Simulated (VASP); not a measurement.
Crystal: Ta.

```
Ta
1.0
    -1.64000    1.64000    1.64000
     1.64000   -1.64000    1.64000
     1.64000    1.64000   -1.64000
Ta
1
Cartesian
  0.0000 0.0000 0.0000
```

* Program: VASP 6.6.1
* Task: relaxation of cell and atoms
* Functional: PBEsol
* Dispersion: D3(BJ)
* Potentials or basis: VASP PAW PBE potentials, release 64 (Ta_pv)
* Cutoff: 500 eV
* k mesh: 8 × 8 × 8
* Occupations: gaussian, width 0.1 eV
* Spin: no spin polarisation

At the start: pressure -8.2 GPa; volume 17.64 Å³/atom.

Problem. How do energy, volume and symmetry change on relaxing?

Solution. Over 3 steps the energy falls by 17.2 meV/atom and the volume is 17.02 Å³/atom (-3.5 %); space group Im-3m (No. 229, to 0.1 Å) before and after.

The path:
| step | energy change (eV) | largest force (eV/Å) | pressure (GPa) | volume (Å³) |
| --- | --- | --- | --- | --- |
| 1 | 0.0000 | 0.0000 | -8.23 | 17.64 |
| 2 | 0.1090 | 0.0000 | 27.81 | 15.43 |
| 3 | -0.0172 | 0.0000 | -0.38 | 17.02 |

Final structure:
```
CELL_PARAMETERS angstrom
-1.62056 1.62056 1.62056
1.62056 -1.62056 1.62056
1.62056 1.62056 -1.62056
ATOMIC_POSITIONS crystal
Ta 0.00000 0.00000 0.00000
```

Caveat: the PAW data sets were made with another functional, which shifts forces and pressure a little.

The PBEsol+D3(BJ) cell relaxation behind this took 9.7 s (wall time) on one MPI rank of Intel Xeon (Emerald Rapids). Launch command: `mpirun -np 1 vasp_std > vasp.out`. The host was shared, so the time is rough.
